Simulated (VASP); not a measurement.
ZnS: single point with HSE06

ZnS:

```xyz
4
Lattice="3.8055 0.0000 0.0000 -1.9027 3.2956 0.0000 0.0000 0.0000 6.2440" Properties=species:S:1:pos:R:3 pbc="T T T"
Zn    0.0000    2.1971    0.0021
Zn    1.9027    1.0985    3.1241
S     0.0000    2.1971    2.3394
S     1.9027    1.0985    5.4614
```

```yaml
Program: VASP 6.6.1
Task: single point
Functional: HSE06
Potentials_or_basis: VASP PAW PBE potentials, release 64 (Zn, S)
Cutoff: 520 eV
k_mesh: 6 × 6 × 2
Occupations: gaussian, width 0.01 eV
Spin: no spin polarisation
Dipole_correction: no
Grid_for_exact_exchange_PRECFOCK: Normal
Further_INCAR_settings: ALGO = Normal; EDIFF = 1e-06; NBANDS = 26
Share_of_exact_exchange: 0.25
Screening_parameter: 0.2079 1/Å
```

The pressure is 1.6 GPa. The band gap on the k mesh is 3.43 eV.

Stress tensor (GPa, compression positive):
```
1.62 0.00 0.00
0.00 1.62 0.00
0.00 0.00 1.46
```

Levels at points of the mesh, in eV from the valence-band top:
| k point | band 15 | band 16 | band 17 | band 18 | band 19 | band 20 | band 21 | band 22 |
| --- | --- | --- | --- | --- | --- | --- | --- | --- |
| (0.00, 0.00, 0.00) | -0.96 | -0.09 | 0.00 | 0.00 | 3.43 | 4.33 | 7.58 | 7.58 |
| (0.50, 0.00, 0.00) | -3.50 | -2.39 | -1.80 | -0.95 | 4.77 | 5.54 | 6.17 | 8.16 |
| (0.00, 0.00, 0.50) | -0.50 | -0.50 | -0.50 | -0.50 | 4.83 | 4.83 | 8.04 | 8.04 |
| (0.50, 0.00, 0.50) | -1.74 | -1.74 | -1.73 | -1.73 | 4.67 | 4.67 | 6.40 | 6.40 |

Wall time 2.1 h on 1 thread of Oxide Virtual Turin-like Processor (shared host), peak memory 0.3 GiB.

Caveat: the k points lie up to 0.50 Å⁻¹ apart; the PAW data sets were made with another functional, which shifts forces and pressure a little.
